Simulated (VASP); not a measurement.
# H9O4F in VASP: a series of runs

The runs below take H9O4F through single point, with PBEsol.

All numbers are computed with VASP 6.6.1; they aren't measurements. Logs are shortened: lines on timing, memory, paths and dates and some standing lists are left out, and cuts for length are marked.

## 1. The cell of the first run

The cell holds a disordered packing, 14 atoms: a = 4.648 Å, b = 4.648 Å, c = 4.648 Å, α = 90.00°, β = 90.00°, γ = 90.00°.

## 2. Single point, PBEsol

File INCAR:

```
ALGO = Normal
EDIFF = 1E-6
ENCUT = 520
GGA = PS
GGA_COMPAT = False
ISIF = 2
ISMEAR = -1
LASPH = True
LCHARG = False
LREAL = False
LWAVE = False
NBANDS = 33
NELM = 120
PREC = Accurate
SIGMA = 0.02
```

File KPOINTS:

```
k-points
0
Gamma
  1 1 1
```

File POSCAR:

```
H9O4F
1.0
    4.6479140000      0.0000000000      0.0000000000
    0.0000000000      4.6479140000      0.0000000000
    0.0000000000      0.0000000000      4.6479140000
O H F
4 9 1
Direct
    0.8564272058      0.7383312170      0.9391524886
    0.2641830292      0.2631287928      0.4078173563
    0.0926867408      1.1339065224      0.8569435665
    0.5645758506      0.7079304824      0.4320863080
    0.7152671069      0.7693343724      0.7806512771
    0.7979278446      0.6354248379      1.1005797439
    0.1046275813      0.1526276089      0.4380890008
    0.3847747613      0.2376765147      0.5776139576
    0.1418270648      0.9993945671      1.0047087790
    0.1398476822      1.3702491053      0.9048575339
    0.3761687501      0.6031522958      0.3642709396
    0.5689864313      0.8926154830      0.3064815743
    0.7528538609      0.1137069231     -0.0141784035
    0.5918138761      0.1722493144      0.0420833948
```

Potentials or basis: VASP PAW PBE potentials, release 64 (O, H, F).

Run with:

```
$ cat potpaw_PBE.64/O/POTCAR potpaw_PBE.64/H/POTCAR potpaw_PBE.64/F/POTCAR > POTCAR
$ mpirun -np 1 vasp_gam > vasp.out
```

OUTCAR:

```text
EDIFF = 1E-6
   ENCUT = 520
   GGA = PS
   ISIF = 2
   ISMEAR = -1
   LASPH = True
   LREAL = False
   NELM = 120
   PREC = Accurate

 ion  position               nearest neighbor table
   1  0.856  0.738  0.939-   6 0.93   5 1.00
   2  0.264  0.263  0.408-   7 0.91   8 0.98
   3  0.093  0.134  0.857-   9 0.96  10 1.14
   4  0.565  0.708  0.432-  12 1.04  11 1.05
   5  0.715  0.769  0.781-   1 1.00
   6  0.798  0.635  0.101-   1 0.93
   7  0.105  0.153  0.438-   2 0.91
   8  0.385  0.238  0.578-   2 0.98
   9  0.142  0.999  0.005-   3 0.96
  10  0.140  0.370  0.905-   3 1.14
  11  0.376  0.603  0.364-   4 1.05
  12  0.569  0.893  0.306-   4 1.04
  13  0.753  0.114  0.986-  14 0.84
  14  0.592  0.172  0.042-  13 0.84

  LATTYP: Found a simple cubic cell.
 ALAT       =     4.6479140000

  Lattice vectors:

 A1 = (   4.6479140000,   0.0000000000,   0.0000000000)
 A2 = (   0.0000000000,   4.6479140000,   0.0000000000)
 A3 = (   0.0000000000,   0.0000000000,   4.6479140000)

Analysis of symmetry for initial positions (statically):
=====================================================================
 Subroutine PRICEL returns:
 Original cell was already a primitive cell.

 Routine SETGRP: Setting up the symmetry group for a
 simple cubic supercell.

 Subroutine GETGRP returns: Found  1 space group operations
 (whereof  1 operations were pure point group operations)
 out of a pool of 48 trial point group operations.

The static configuration has the point symmetry C_1 .

Analysis of symmetry for dynamics (positions and initial velocities):
=====================================================================
 Subroutine PRICEL returns:
 Original cell was already a primitive cell.

 Routine SETGRP: Setting up the symmetry group for a
 simple cubic supercell.

 Subroutine GETGRP returns: Found  1 space group operations
 (whereof  1 operations were pure point group operations)
 out of a pool of 48 trial point group operations.

The dynamic configuration has the point symmetry C_1 .

 Subroutine INISYM returns: Found  1 space group operations
 (whereof  1 operations are pure point group operations),
 and found     1 'primitive' translations

----------------------------------------------------------------------------------------

                                     Primitive cell

  volume of cell :     100.4094

  direct lattice vectors                    reciprocal lattice vectors
     4.647914000  0.000000000  0.000000000     0.215150280  0.000000000  0.000000000
     0.000000000  4.647914000  0.000000000     0.000000000  0.215150280  0.000000000
     0.000000000  0.000000000  4.647914000     0.000000000  0.000000000  0.215150280

  length of vectors
     4.647914000  4.647914000  4.647914000     0.215150280  0.215150280  0.215150280

  position of ions in fractional coordinates (direct lattice)
     0.856427206  0.738331217  0.939152489
     0.264183029  0.263128793  0.407817356
     0.092686741  0.133906522  0.856943566
     0.564575851  0.707930482  0.432086308
     0.715267107  0.769334372  0.780651277
     0.797927845  0.635424838  0.100579744
     0.104627581  0.152627609  0.438089001
     0.384774761  0.237676515  0.577613958
     0.141827065  0.999394567  0.004708779
     0.139847682  0.370249105  0.904857534
     0.376168750  0.603152296  0.364270940
     0.568986431  0.892615483  0.306481574
     0.752853861  0.113706923  0.985821597
     0.591813876  0.172249314  0.042083395

  ion indices of the primitive-cell ions
   primitive index   ion index
                 1           1
                 2           2
                 3           3
                 4           4
                 5           5
                 6           6
                 7           7
                 8           8
                 9           9
                10          10
                11          11
                12          12
                13          13
                14          14

----------------------------------------------------------------------------------------

 KPOINTS: k-points

Automatic generation of k-mesh.
 Grid dimensions read from file:
 generate k-points for:    1    1    1

 Generating k-lattice:

  Cartesian coordinates                     Fractional coordinates (reciprocal lattice)
     0.215150280  0.000000000  0.000000000     1.000000000  0.000000000  0.000000000
     0.000000000  0.215150280  0.000000000     0.000000000  1.000000000  0.000000000
     0.000000000  0.000000000  0.215150280     0.000000000  0.000000000  1.000000000

  Length of vectors
     0.215150280  0.215150280  0.215150280

  Shift w.r.t. Gamma in fractional coordinates (k-lattice)
     0.000000000  0.000000000  0.000000000

 Subroutine IBZKPT returns following result:
 ===========================================

 Found      1 irreducible k-points:

 Following reciprocal coordinates:
            Coordinates               Weight
  0.000000  0.000000  0.000000      1.000000
   k-points           NKPTS =      1   k-points in BZ     NKDIM =      1   number of bands    NBANDS=     33
   number of dos      NEDOS =    301   number of ions     NIONS =     14
   total plane-waves  NPLWV =  46656
   dimension x,y,z NGX =    36 NGY =   36 NGZ =   36
   dimension x,y,z NGXF=    72 NGYF=   72 NGZF=   72
   ions per type =               4   9   1
   NGX,Y,Z   is equivalent  to a cutoff of  12.88, 12.88, 12.88 a.u.
   NGXF,Y,Z  is equivalent  to a cutoff of  25.75, 25.75, 25.75 a.u.
 SYSTEM =  unknown system
   PREC   = accura    normal or accurate (medium, high low for compatibility)
   ISTART =      0    job   : 0-new  1-cont  2-samecut
   ICHARG =      2    charge: 1-file 2-atom 10-const
   ISPIN  =      1    spin polarized calculation?
   LNONCOLLINEAR =      F non collinear calculations
   LSORBIT =      F    spin-orbit coupling
   LASPH  =      T    aspherical Exc in radial PAW
   ENCUT  =  520.0 eV  38.22 Ry    6.18 a.u.   8.64  8.64  8.64*2*pi/ulx,y,z
   NELM   =    120;   NELMIN=  2; NELMDL= -5     # of ELM steps
   EDIFF  = 0.1E-05   stopping-criterion for ELM
   LREAL  =      F    real-space projection
   EDIFFG = 0.1E-04   stopping-criterion for IOM
   NSW    =      0    number of steps for IOM
   IBRION =     -1    ionic relax: 0-MD 1-quasi-New 2-CG
   NFREE  =      0    steps in history (QN), initial steepest desc. (CG)
   ISIF   =      2    stress and relaxation
   ISYM   =      2    0-nonsym 1-usesym 2-fastsym
   POTIM  = 0.5000    time-step for ionic-motion
   TEBEG  =    0.0;   TEEND  =   0.0 temperature during run
   PSTRESS=    0.0 pullay stress
   NELECT =      40.0000    total number of electrons
   NUPDOWN=      -1.0000    fix difference up-down
   EMIN   =  10.00;   EMAX   =-10.00  energy-range for DOS
   EFERMI =   0.00;   METHOD = LEGACY
   ISMEAR =    -1;   SIGMA  =   0.02  broadening in eV -4-tet -1-fermi 0-gaus
   EFERMI_NEDOS =   21; number of points for ismear=-14 and -15
   IALGO  =     38    algorithm
   IMIX   =      4    mixing-type and parameters
     AMIX     =   0.40;   BMIX     =  1.00
     AMIX_MAG =   1.60;   BMIX_MAG =  1.00
  volume/ion in A,a.u.               =       7.17        48.40
  Fermi-wavevector in a.u.,A,eV,Ry     =   1.204583  2.276332 19.742330  1.451020
  Thomas-Fermi vector in A             =   2.340304
   LORBIT       =      0    0 simple, 1 ext, 2 COOP (PROOUT), +10 PAW based schemes
   GGA     = PS    functional components
   LHFCALC =     F    Hartree Fock is set to
   AEXX    =    0.0000 exact exchange contribution
   IVDW    =     0    specifies the selected vdW correction
   LEPSILON=     F    determine dielectric tensor
   LRPA    =     F    only Hartree local field effects (RPA)
 non-spin polarized calculation
  energy-cutoff  :      520.00
  volume of cell :      100.41
 maximum number of plane-waves:      1361
 NGX is ok and might be reduce to    36

 number of electron      40.0000003 magnetization

 Free energy of the ion-electron system (eV)
  ---------------------------------------------------
  ext. energy  EPLUGINS =         0.00000000
  ---------------------------------------------------
  free energy    TOTEN  =       -63.27355467 eV

  energy without entropy =      -63.27355467  energy(sigma->0) =      -63.27355467

 E-fermi :  -0.8932     XC(G=0):  -8.4546

 val. band max:       -1.4361941667   @ k =   0.0000   0.0000   0.0000
 cond. band min:       2.4038095442   @ k =   0.0000   0.0000   0.0000
 fundamental gap:      3.8400037109
 Fermi energy:        -0.8932027210

 k-point     1 :       0.0000    0.0000    0.0000
  band No.  band energies     occupation
      1     -26.0036      2.00000
      2     -21.2561      2.00000
      3     -20.5818      2.00000
      4     -19.7375      2.00000
      5     -19.1172      2.00000
      6      -9.6664      2.00000
      7      -9.2086      2.00000
      8      -8.8508      2.00000
      9      -8.3301      2.00000
     10      -7.8134      2.00000
     11      -5.9113      2.00000
     12      -5.3988      2.00000
     13      -4.9377      2.00000
     14      -4.4426      2.00000
     15      -3.9832      2.00000
     16      -3.5362      2.00000
     17      -2.7283      2.00000
     18      -2.4014      2.00000
     19      -2.0186      2.00000
     20      -1.4362      2.00000
     21       2.4038      0.00000
     22       6.0279      0.00000
     23       6.9905      0.00000
     24       8.2320      0.00000
     25       8.7138      0.00000
     26       9.9370      0.00000
     27       9.9671      0.00000
     28      10.7009      0.00000
     29      10.7727      0.00000
     30      11.6738      0.00000
     31      11.7052      0.00000
     32      12.2972      0.00000
 [bands above 32 left out]

------------------------ aborting loop because EDIFF is reached ----------------------------------------

  FORCE on cell =-STRESS in cart. coord.  units (eV):
  Direction    XX          YY          ZZ          XY          YZ          ZX
  --------------------------------------------------------------------------------------
  -------------------------------------------------------------------------------------
  Total       17.0692186      1.2460339      7.1506722      0.5307776     -1.2799035     -8.2047444
  in kB      272.3641679     19.8822797    114.0993576      8.4693266    -20.4227191   -130.9186101
  external PRESSURE =     135.4486018 kB  Pullay stress =       0.0000000 kB

 VOLUME and BASIS-vectors are now :
 -----------------------------------------------------------------------------
  energy-cutoff  :      520.00
  volume of cell :      100.41
      direct lattice vectors                 reciprocal lattice vectors
     4.647914000  0.000000000  0.000000000     0.215150280  0.000000000  0.000000000
     0.000000000  4.647914000  0.000000000     0.000000000  0.215150280  0.000000000
     0.000000000  0.000000000  4.647914000     0.000000000  0.000000000  0.215150280

 POSITION                                       TOTAL-FORCE (eV/Angst)
 -----------------------------------------------------------------------------------
      3.98060      3.43170      4.36510         1.377970     -0.409743     -1.841682
      1.22790      1.22300      1.89550         3.351221      3.176889     -1.588530
      0.43080      0.62239      3.98300        -0.193779      5.086114     -0.437543
      2.62410      3.29040      2.00830        -1.434219      1.552268     -1.895558
      3.32450      3.57580      3.62840         0.082774     -1.066140      0.194453
      3.70870      2.95340      0.46749        -1.672258     -1.510434      1.713748
      0.48630      0.70940      2.03620        -2.920015     -1.856312      1.214336
      1.78840      1.10470      2.68470        -0.418086     -0.110333     -0.023941
      0.65920      4.64510      0.02189         0.366197     -0.006351      0.519673
      0.65000      1.72089      4.20570        -0.745931     -4.140144     -0.460617
      1.74840      2.80340      1.69310         1.806609      0.283463      1.045836
      2.64460      4.14880      1.42450        -0.286980     -1.494684      1.287394
      3.49920      0.52850      4.58201         9.175448     -3.021320     -3.458316
      2.75070      0.80060      0.19560        -8.488951      3.516726      3.730747
 -----------------------------------------------------------------------------------
    total drift:                                0.001505      0.000237     -0.000090

  FREE ENERGIE OF THE ION-ELECTRON SYSTEM (eV)
  ---------------------------------------------------
  free  energy   TOTEN  =       -63.2735546722 eV

  energy  without entropy=      -63.2735546722  energy(sigma->0) =      -63.27355467
```

Wall time 13 s (1 thread of Intel Xeon (Emerald Rapids), shared host); peak memory 0.19 GiB.

Results:

```yaml
Free_energy: -63.2736 eV
Pressure: 13.5 GPa
Largest_force: 10.260 eV/Å
```

Forces in eV/Å, atoms in the order of the input:
```
O    1.378 -0.410 -1.842
O    3.351  3.177 -1.589
O   -0.194  5.086 -0.438
O   -1.434  1.552 -1.896
H    0.083 -1.066  0.194
H   -1.672 -1.510  1.714
H   -2.920 -1.856  1.214
H   -0.418 -0.110 -0.024
H    0.366 -0.006  0.520
H   -0.746 -4.140 -0.461
H    1.807  0.283  1.046
H   -0.287 -1.495  1.287
H    9.175 -3.021 -3.458
F   -8.489  3.517  3.731
```

Caveat: the k points lie up to 1.35 Å⁻¹ apart, too coarse for converged energies, forces and pressures; the atoms stand as in a frame of molecular dynamics; the PAW data sets were made with another functional, which shifts forces and pressure a little.

## 3. Single point, PBEsol

This run uses another cell than the first one, of 6.28 Å³/atom.

File INCAR:

```
SYSTEM = H9O4F
  ALGO = Normal
  EDIFF = 1E-6
  ENCUT = 520
  GGA = PS
  GGA_COMPAT = .FALSE.
  ISIF = 2
  ISMEAR = -1
  LASPH = .TRUE.
  LCHARG = .FALSE.
  LREAL = .FALSE.
  LWAVE = .FALSE.
  NBANDS = 33
  NELM = 120
  PREC = Accurate
  SIGMA = 0.02
```

File KPOINTS:

```
k-points
0
G
  1 1 1
  0 0 0
```

File POSCAR:

```
H9O4F
1.0
    4.4463880000      0.0000000000      0.0000000000
    0.0000000000      4.4463880000      0.0000000000
    0.0000000000      0.0000000000      4.4463880000
O H F
4 9 1
Direct
    0.7345962611      0.3013907018      0.9428551894
    0.2454801515      0.4986294493      0.3936678490
    0.2281627244      1.0544963687      0.6737603646
    0.7540952342      0.7326621069      0.6397102547
    0.8651516692      0.8371739039      0.4610258934
    0.8657589036      0.1799887909      0.8397602728
   -0.1921784604      0.5090873761      0.0530992797
    0.3400737857      0.3114438056      0.5150697600
    0.2409146480      1.1714677172      0.8618231247
   -0.3694459413      0.9738241467      1.0245394689
    0.1409908447      0.5556195276      0.5779072811
    0.4833586273      0.6406998220      0.4948960819
    1.4488614129     -0.0676279263     -0.3479003632
    0.4765665974     -0.0510301845      0.1519210649
```

Potentials or basis: VASP PAW PBE potentials, release 64 (O, H, F).

Run with:

```
$ cat potpaw_PBE.64/O/POTCAR potpaw_PBE.64/H/POTCAR potpaw_PBE.64/F/POTCAR > POTCAR
$ mpirun -np 1 vasp_gam > vasp.out
```

Run time: 9.8 s. Hardware: 1 thread of Intel Xeon 8481C, shared host; peak memory 0.19 GiB.

The run converged. Its results:

| Item | Value |
| --- | --- |
| Free energy | -62.4394 eV |
| Pressure | 8.3 GPa |
| Largest force | 6.569 eV/Å |

Forces in eV/Å, atoms in the order of the input:
```
O   -1.422  5.445  3.387
O    3.289  0.584  1.334
O    2.044 -0.504  0.080
O   -1.576  1.796 -3.215
H   -1.375 -0.719  2.417
H    3.162 -1.261 -2.208
H   -0.529 -3.853 -2.466
H   -1.275 -0.747 -1.469
H    0.624 -0.759  0.217
H    2.797  1.091 -2.363
H   -1.854  0.903  0.198
H    1.047 -0.528 -0.326
H   -1.167  1.001  0.647
F   -3.765 -2.450  3.767
```

Stress tensor (GPa, compression positive):
```
  2.05   1.73 -11.87
  1.73  10.67 -13.55
-11.87 -13.55  12.24
```

Levels at points of the mesh, in eV from the Fermi level:
| k point | band 17 | band 18 | band 19 | band 20 | band 21 | band 22 | band 23 | band 24 |
| --- | --- | --- | --- | --- | --- | --- | --- | --- |
| (0.00, 0.00, 0.00) | -1.84 | -1.61 | -0.96 | -0.55 | 3.34 | 6.57 | 8.21 | 8.75 |

Caveat: the k points lie up to 1.41 Å⁻¹ apart, too coarse for converged energies, forces and pressures; the atoms stand as in a frame of molecular dynamics; the PAW data sets were made with another functional, which shifts forces and pressure a little.
